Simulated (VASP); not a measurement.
# Ga2O3 (R-3c) in VASP: single point with PBE

Aim: the single point of Ga2O3 with PBE.

Everything below comes from runs of VASP 6.6.1. Logs are shortened: lines on timing, memory, paths and dates and some standing lists are left out, and cuts for length are marked.

## (1) The cell of the first run

The structure is trigonal, space group R-3c (No. 167). Conventional cell: a = 5.058 Å, b = 5.058 Å, c = 13.624 Å, α = 90.00°, β = 90.00°, γ = 120.00°. Ga (site symmetry 3) has 6 O at 1.95 to 2.10 Å within 2.6 Å. O (site symmetry 2) has 4 Ga at 1.95 to 2.10 Å and 8 O at 2.66 to 2.88 Å within 2.9 Å.

## (2) Single point, PBE

File INCAR:

```
SYSTEM = Ga2O3
PREC     = Accurate       ! precision mode
ENCUT    = 600            ! plane-wave cutoff, eV
EDIFF    = 1E-6           ! SCF threshold, eV
ISMEAR   = 0              ! smearing method
SIGMA    = 0.02           ! smearing width, eV
LREAL    = .FALSE.        ! projectors in reciprocal space
LASPH    = .TRUE.         ! aspherical terms in the spheres
NELM     = 120            ! most SCF steps
ALGO     = Normal         ! electronic algorithm
ISIF     = 2              ! what is computed and relaxed
LWAVE    = .FALSE.        ! write WAVECAR
LCHARG   = .FALSE.        ! write CHGCAR
GGA      = PE             ! functional
NBANDS   = 55             ! bands
GGA_COMPAT= .FALSE.
```

File KPOINTS:

```
regular mesh
0
G
  6 6 6
  0 0 0
```

File POSCAR:

```
Ga2O3
1.0
    2.5289757315      1.4601048362      4.5413217139
   -2.5289757315      1.4601048362      4.5413217139
    0.0000000000     -2.9202096219      4.5413217302
Ga O
4 6
Direct
    0.3558414608      0.3558414608      0.3558414608
    0.1441585392      0.1441585392      0.1441585392
    0.6441585392      0.6441585392      0.6441585392
    0.8558414608      0.8558414608      0.8558414608
    0.5531021255      0.9468978745      0.2500000000
    0.2500000000      0.5531021255      0.9468978745
    0.9468978745      0.2500000000      0.5531021255
    0.4468978745      0.0531021255      0.7500000000
    0.7500000000      0.4468978745      0.0531021255
    0.0531021255      0.7500000000      0.4468978745
```

Potentials or basis: VASP PAW PBE potentials, release 64 (Ga_d, O).

Command:

```bash
$ cat potpaw_PBE.64/Ga_d/POTCAR potpaw_PBE.64/O/POTCAR > POTCAR
$ mpirun -np 1 vasp_std > vasp.out
```

OUTCAR:

```text
SYSTEM = Ga2O3
   PREC = Accurate
   ENCUT = 600
   EDIFF = 1E-6
   ISMEAR = 0
   LREAL = .FALSE.
   LASPH = .TRUE.
   NELM = 120
   ISIF = 2
   GGA = PE

 ion  position               nearest neighbor table
   1  0.356  0.356  0.356-   9 1.95  10 1.95   8 1.95   7 2.10   5 2.10   6 2.10   2 2.88
   2  0.144  0.144  0.144-  10 1.95   9 1.95   8 1.95   6 2.10   5 2.10   7 2.10   1 2.88
   3  0.644  0.644  0.644-   6 1.95   7 1.95   5 1.95  10 2.10   8 2.10   9 2.10   4 2.88
   4  0.856  0.856  0.856-   7 1.95   6 1.95   5 1.95   9 2.10   8 2.10  10 2.10   3 2.88
   5  0.553  0.947  0.250-   3 1.95   4 1.95   1 2.10   2 2.10
   6  0.250  0.553  0.947-   3 1.95   4 1.95   2 2.10   1 2.10
   7  0.947  0.250  0.553-   4 1.95   3 1.95   1 2.10   2 2.10
   8  0.447  0.053  0.750-   1 1.95   2 1.95   3 2.10   4 2.10
   9  0.750  0.447  0.053-   1 1.95   2 1.95   4 2.10   3 2.10
  10  0.053  0.750  0.447-   2 1.95   1 1.95   3 2.10   4 2.10

  LATTYP: Found a trigonal (rhomboedric) cell.
 ALAT       =     5.3991876512
 COS(alpha) =     0.5612041863

  Lattice vectors:

 A1 = (   2.5289757315,   1.4601048362,   4.5413217139)
 A2 = (  -2.5289757315,   1.4601048362,   4.5413217139)
 A3 = (   0.0000000000,  -2.9202096219,   4.5413217302)

Analysis of symmetry for initial positions (statically):
=====================================================================
 Subroutine PRICEL returns:
 Original cell was already a primitive cell.

 Routine SETGRP: Setting up the symmetry group for a
 trigonal (rhombohedral) supercell.

 Subroutine GETGRP returns: Found 12 space group operations
 (whereof  6 operations were pure point group operations)
 out of a pool of 12 trial point group operations.

The static configuration has the point symmetry S_6 .
 The point group associated with its full space group is D_3d.

Analysis of symmetry for dynamics (positions and initial velocities):
=====================================================================
 Subroutine PRICEL returns:
 Original cell was already a primitive cell.

 Routine SETGRP: Setting up the symmetry group for a
 trigonal (rhombohedral) supercell.

 Subroutine GETGRP returns: Found 12 space group operations
 (whereof  6 operations were pure point group operations)
 out of a pool of 12 trial point group operations.

The dynamic configuration has the point symmetry S_6 .
 The point group associated with its full space group is D_3d.

[... 122 lines left out ...]
   POTIM  = 0.5000    time-step for ionic-motion
   TEBEG  =    0.0;   TEEND  =   0.0 temperature during run
   PSTRESS=    0.0 pullay stress
   NELECT =      88.0000    total number of electrons
   NUPDOWN=      -1.0000    fix difference up-down
   EMIN   =  10.00;   EMAX   =-10.00  energy-range for DOS
   EFERMI =   0.00;   METHOD = LEGACY
   ISMEAR =     0;   SIGMA  =   0.02  broadening in eV -4-tet -1-fermi 0-gaus
   EFERMI_NEDOS =   21; number of points for ismear=-14 and -15
   IALGO  =     38    algorithm
   IMIX   =      4    mixing-type and parameters
     AMIX     =   0.40;   BMIX     =  1.00
     AMIX_MAG =   1.60;   BMIX_MAG =  1.00
  volume/ion in A,a.u.               =      10.06        67.90
  Fermi-wavevector in a.u.,A,eV,Ry     =   1.565603  2.958561 33.349414  2.451113
  Thomas-Fermi vector in A             =   2.668055
   LORBIT       =      0    0 simple, 1 ext, 2 COOP (PROOUT), +10 PAW based schemes
   GGA     = PE    functional components
   LHFCALC =     F    Hartree Fock is set to
   AEXX    =    0.0000 exact exchange contribution
   IVDW    =     0    specifies the selected vdW correction
   LEPSILON=     F    determine dielectric tensor
   LRPA    =     F    only Hartree local field effects (RPA)
 non-spin polarized calculation
 Gauss-broadening in eV      SIGMA  =   0.02
  energy-cutoff  :      600.00
  volume of cell :      100.61
 maximum number of plane-waves:      3378
 NGX is ok and might be reduce to    48
   NGX = 21   NGY = 21   NGZ = 21

 number of electron      88.0000001 magnetization

 Free energy of the ion-electron system (eV)
  ---------------------------------------------------
  ext. energy  EPLUGINS =         0.00000000
  ---------------------------------------------------
  free energy    TOTEN  =       -59.40831433 eV

  energy without entropy =      -59.40831433  energy(sigma->0) =      -59.40831433

 E-fermi :   4.2200     XC(G=0): -11.9612

 val. band max:        4.1020396026   @ k =  -0.1667   0.1667   0.0000
 cond. band min:       6.4930584995   @ k =   0.0000   0.0000   0.0000
 fundamental gap:      2.3910188969
 Fermi energy:         4.2199518552

 k-point     1 :       0.0000    0.0000    0.0000
  band No.  band energies     occupation
      1     -14.5799      2.00000
      2     -12.7214      2.00000
      3     -12.7214      2.00000
      4     -12.6979      2.00000
      5     -12.6792      2.00000
      6     -12.6792      2.00000
[... 1381 lines left out ...]
     54      15.8534      0.00000
     55      16.1428      0.00000

 [... further k-points ...]

------------------------ aborting loop because EDIFF is reached ----------------------------------------

  FORCE on cell =-STRESS in cart. coord.  units (eV):
  Direction    XX          YY          ZZ          XY          YZ          ZX
  --------------------------------------------------------------------------------------
  -------------------------------------------------------------------------------------
  Total        0.4470645      0.4470645      0.3737514     -0.0000000     -0.0000000      0.0000000
  in kB        7.1189932      7.1189932      5.9515660     -0.0000000     -0.0000000      0.0000000
  external PRESSURE =       6.7298508 kB  Pullay stress =       0.0000000 kB

 VOLUME and BASIS-vectors are now :
 -----------------------------------------------------------------------------
  energy-cutoff  :      600.00
  volume of cell :      100.61
      direct lattice vectors                 reciprocal lattice vectors
     2.528975732  1.460104836  4.541321714     0.197708501  0.114147056  0.073400070
    -2.528975732  1.460104836  4.541321714    -0.197708501  0.114147056  0.073400070
     0.000000000 -2.920209622  4.541321730     0.000000000 -0.228294112  0.073400071

 POSITION                                       TOTAL-FORCE (eV/Angst)
 -----------------------------------------------------------------------------------
      0.00000      0.00000      4.84797         0.000000      0.000000      0.012193
      0.00000      0.00000      1.96401         0.000000     -0.000000     -0.012193
      0.00000      0.00000      8.77599         0.000000     -0.000000     -0.012193
      0.00000      0.00000     11.65995         0.000000      0.000000      0.012193
     -0.99590      1.46010      7.94731         0.001763      0.000000     -0.000000
     -0.76654     -1.59253      7.94731        -0.000882      0.001527     -0.000000
      1.76244      0.13242      7.94731        -0.000882     -0.001527      0.000000
      0.99590     -1.46010      5.67665        -0.001763      0.000000     -0.000000
      0.76654      1.59253      5.67665         0.000882     -0.001527      0.000000
     -1.76244     -0.13242      5.67665         0.000882      0.001527     -0.000000
 -----------------------------------------------------------------------------------
    total drift:                               -0.000000      0.000000     -0.000000

  FREE ENERGIE OF THE ION-ELECTRON SYSTEM (eV)
  ---------------------------------------------------
  free  energy   TOTEN  =       -59.4083143266 eV

  energy  without entropy=      -59.4083143266  energy(sigma->0) =      -59.40831433
```

stdout:

```text
POSCAR found type information on POSCAR GaO
 POSCAR found :  2 types and      10 ions
 scaLAPACK will be used
 LDA part: xc-table for (Slater+PW92), standard interpolation
 POSCAR, INCAR and KPOINTS ok, starting setup
 FFT: planning ... GRIDC
 FFT: planning ... GRID_SOFT
 FFT: planning ... GRID
 WAVECAR not read
 entering main loop
```

Wall time 8.7 min (1 thread of Oxide Virtual Turin-like, shared host); peak memory 0.37 GiB.

Results:

| Item | Value |
| --- | --- |
| Free energy | -59.4083 eV |
| Pressure | 0.7 GPa |
| Largest force | 0.012 eV/Å |
| Band gap on the k mesh | 2.39 eV (least direct gap 2.62 eV) |

Forces on the atoms (eV/Å):
```
Ga   0.000  0.000  0.012
Ga   0.000  0.000 -0.012
Ga   0.000  0.000 -0.012
Ga   0.000  0.000  0.012
O    0.002  0.000  0.000
O   -0.001  0.002  0.000
O   -0.001 -0.002  0.000
O   -0.002  0.000  0.000
O    0.001 -0.002  0.000
O    0.001  0.002  0.000
```

A k mesh can miss the band edges.
